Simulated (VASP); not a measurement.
Write the native input for VASP 6.6.1 that does the following.

```
Task                   : relaxation of cell and atoms
Functional             : PBEsol
Potentials or basis    : VASP PAW PBE potentials, release 64 (Al, N)
Cutoff                 : 600 eV
k mesh                 : 18 × 18 × 10
Occupations            : gaussian, width 0.02 eV
Spin                   : no spin polarisation
Target pressure        : 12 GPa
Dipole correction      : no
Further INCAR settings : ALGO = Normal; EDIFF = 1e-07; IBRION = 2; EDIFFG = -0.004; NSW = 70; ISIF = 3
```

The structure of AlN lies in POSCAR:

```
AlN
1.0
    3.0346629885      0.0000000000      0.0000000000
   -1.5173314943      2.6280952400      0.0000000000
    0.0000000000      0.0000000000      4.8192454921
Al N
2 2
Direct
    0.3333333333      0.6666666667     -0.0021519640
    0.6666666667      0.3333333333      0.4978480360
    0.3333333333      0.6666666667      0.3821519640
    0.6666666667      0.3333333333      0.8821519640
```

One way to write it, as run:

INCAR

```
SYSTEM = AlN
PREC = Accurate ; ENCUT = 600
EDIFF = 1E-7 ; ISMEAR = 0
SIGMA = 0.02 ; LREAL = .False.
LASPH = .True. ; NELM = 120
ALGO = Normal ; ISIF = 3
LWAVE = .False. ; LCHARG = .False.
GGA = PS ; IBRION = 2
NSW = 70 ; EDIFFG = -0.004
PSTRESS = 120.0 ; GGA_COMPAT = .False.
NELMIN = 4
```

KPOINTS

```
Automatic mesh
0
Gamma
  18 18 10
  0 0 0
```

Potentials or basis: VASP PAW PBE potentials, release 64 (Al, N).

Run with:

```sh
$ cat potpaw_PBE.64/Al/POTCAR potpaw_PBE.64/N/POTCAR > POTCAR
$ mpirun -np 1 vasp_std > vasp.out
```

It gave:

```json
{
  "Relaxed volume": "9.91 Å³/atom",
  "Relaxed cell": "a = 3.063 Å, b = 3.063 Å, c = 4.880 Å, α = 90.00°, β = 90.00°, γ = 120.00°",
  "Space group after relaxing (to 0.1 Å)": "P6_3mc (No. 186)",
  "Energy change on relaxing (the run minimises the enthalpy)": "-29.9 meV/atom",
  "Ionic steps": "8",
  "Pressure after relaxing": "12.0 GPa",
  "Band gap on the k mesh": "4.56 eV"
}
```

Caveat: the cell is relaxed towards a set pressure, so the run minimises the enthalpy, not the energy; the PAW data sets were made with another functional, which shifts forces and pressure a little.

Wall time 4.6 min on 1 thread of Oxide Virtual Turin-like Processor, with other jobs on the host, peak memory 0.22 GiB.
